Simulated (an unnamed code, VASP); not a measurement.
**Two plane-wave programs on K**

```
CELL_PARAMETERS angstrom
4.83383 0.00000 0.00000
-2.41692 4.18622 0.00000
0.00000 0.00000 7.82997
ATOMIC_POSITIONS crystal
K 0.33333 0.66667 0.25000
K 0.66667 0.33333 0.75000
```

Change from the starting cell: strain +0.0150 x Voigt [1, 1, 0, 0, 0, 0], atoms carried along.

Alike in both runs: task single point; functional PBEsol; k mesh 12 × 12 × 6; occupations gaussian, width 0.15 eV; no spin polarisation.

|  | VASP | unnamed code |
| --- | --- | --- |
| version | VASP 6.6.1 | unnamed code |
| potentials or method | VASP PAW PBE potentials, release 64 (K_sv) | scalar-relativistic, plane waves, PAW |
| plane-wave cutoff (eV) | 520 | 420 |
| valence electrons in the cell | 18 | 18 |

```tsv
	VASP	unnamed code	unnamed code less VASP
gap on the k mesh at the Fermi level (eV)	none	none	-
pressure (GPa)	-0.3	-0.3	+0.01
```

VASP's potentials were made for PBE, not for PBEsol. A gap of «none» marks a metal or a gap that the smearing closes.

Cost of the runs:

- unnamed code: 7.2 s of wall time on 1 thread (processor not recorded), started by `dft run input.yaml --threads 1 --pin off --max-ram 1228MiB --backend cpu --events-out ev --progress --plain --runs-dir out`.

Each time is that of a single run on a shared host, so it is rough. A run may also have computed things that aren't shown. The unnamed code was a development build.
